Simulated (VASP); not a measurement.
The system is GeCl5.

```
Ge Cl
1.0
     0.00000    4.50283    4.50283
     4.50283    0.00000    4.50283
     4.50283    4.50283    0.00000
Ge Cl
1 5
Direct
  0.00000 0.00000 0.00000
  0.75000 0.75000 0.75000
  0.37500 0.37500 0.87500
  0.37500 0.87500 0.37500
  0.87500 0.37500 0.37500
  0.37500 0.37500 0.37500
```

The cell was generated, and may not be a known phase.

- Program: VASP 6.6.1
- Task: relaxation of cell and atoms
- Functional: PBE
- Potentials or basis: VASP PAW PBE potentials, release 64 (Ge_d, Cl)
- Cutoff: 600 eV
- k mesh: 4 × 4 × 4
- Occupations: gaussian, width 0.1 eV
- Spin: no spin polarisation

At the start: pressure -5.0 GPa; volume 30.43 Å³/atom.

Where does the relaxation end?

Over 5 steps the energy falls by 180.7 meV/atom and the volume is 22.18 Å³/atom (-27.1 %); space group F-43m (No. 216, to 0.1 Å) before and after.

Step by step:
| step | energy change (eV) | largest force (eV/Å) | pressure (GPa) | volume (Å³) |
| --- | --- | --- | --- | --- |
| 1 | 0.0000 | 0.0664 | -5.04 | 182.59 |
| 2 | -0.7025 | 0.0375 | -4.02 | 158.47 |
| 3 | -1.0658 | 0.0170 | -1.17 | 137.84 |
| 4 | -1.0818 | 0.0445 | 0.46 | 131.32 |
| 5 | -1.0841 | 0.0362 | -0.04 | 133.10 |

Final structure:
```yaml
crystal:
  lattice:
    - [0.00000, 4.05243, 4.05243]
    - [4.05243, 0.00000, 4.05243]
    - [4.05243, 4.05243, 0.00000]
  atoms:
    - { symbol: Ge, position: [0.00000, 0.00000, 0.00000] }
    - { symbol: Cl, position: [0.75000, 0.75000, 0.75000] }
    - { symbol: Cl, position: [0.37454, 0.37454, 0.87638] }
    - { symbol: Cl, position: [0.37454, 0.87638, 0.37454] }
    - { symbol: Cl, position: [0.87638, 0.37454, 0.37454] }
    - { symbol: Cl, position: [0.37454, 0.37454, 0.37454] }
```

Caveat: the volume moved by over 15 % at a fixed basis, so the end points are rough; an odd number of electrons without spin polarisation forces a metal; a magnetic or distorted state may lie lower.

Timing: the PBE cell relaxation behind this (6 atoms in its input) took 4.2 min (wall time) on one MPI rank of AMD EPYC 9R45 (Zen 5). Command: `mpirun -np 1 vasp_std > vasp.out`. The host was shared, so the time is rough.
